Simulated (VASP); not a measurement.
Input of a VASP 6.6.1 run:

Contents of INCAR:

```
ALGO     = Normal         # electronic algorithm
EDIFF    = 1E-7           # SCF threshold, eV
ENCUT    = 520            # plane-wave cutoff, eV
GGA      = CA             # functional
ISIF     = 2              # what is computed and relaxed
ISMEAR   = -1             # smearing method
LASPH    = True           # aspherical terms in the spheres
LCHARG   = True           # write CHGCAR
LELF     = True           # ELF
LREAL    = False          # projectors in reciprocal space
LVHAR    = True         
LWAVE    = False          # write WAVECAR
NBANDS   = 70             # bands
NELM     = 60             # most SCF steps
PREC     = Accurate       # precision mode
SIGMA    = 0.3            # smearing width, eV
```

KPOINTS

```
k-points
0
Gamma
  3 3 3
```

The input POSCAR:

```
Zr2N
1.0
    5.5877350000      0.0000000000      0.0000000000
    0.0000000000      5.5877350000      0.0000000000
    0.0000000000      0.0000000000      6.8291300000
Zr N
8 4
Direct
    0.3141523354      0.2804177363      0.0138817097
    0.6719896344      0.7293116084     -0.0174692823
    0.7903739172      0.1539801011      0.2056777364
    0.1519041257      0.7773632787      0.2497243426
    0.2807577668      0.2618055437      0.5146629219
    0.6902975893      0.7191822805      0.4843515938
    0.7761463276      0.1994546985      0.7138830276
    0.1463920533      0.8061047992      0.7333291356
   -0.0036508532     -0.0008232316     -0.0000585726
    0.4816262761      0.4710137471      0.2116960726
   -0.0122589922      0.0274887768      0.4773082369
    0.5171684054      0.5100814552      0.8019762400
```

Potentials or basis: VASP PAW LDA potentials, release 64 (Zr_sv, N).

Command:

```console
$ cat potpaw_LDA.64/Zr_sv/POTCAR potpaw_LDA.64/N/POTCAR > POTCAR
$ mpirun -np 1 vasp_std > vasp.out
```

(1) Estimate the pressure.

(2) Predict the largest force.

(3) Predict the band gap on the k mesh.

## Answers

(1) -10.8 GPa.

(2) 4.402 eV/Å.

(3) zero (band 58 reaches 8.73 eV, above the bottom of band 59 at 8.45 eV).

Caveat: the k points lie up to 0.37 Å⁻¹ apart; forces of over 1 eV/Å act on the atoms, so gaps and moduli don't describe the material at rest.

Cost: the LDA single point behind this (12 atoms in its input) took 2.7 min of wall time on one MPI rank of Intel Xeon 6975P-C (Granite Rapids). The host was shared with other jobs.
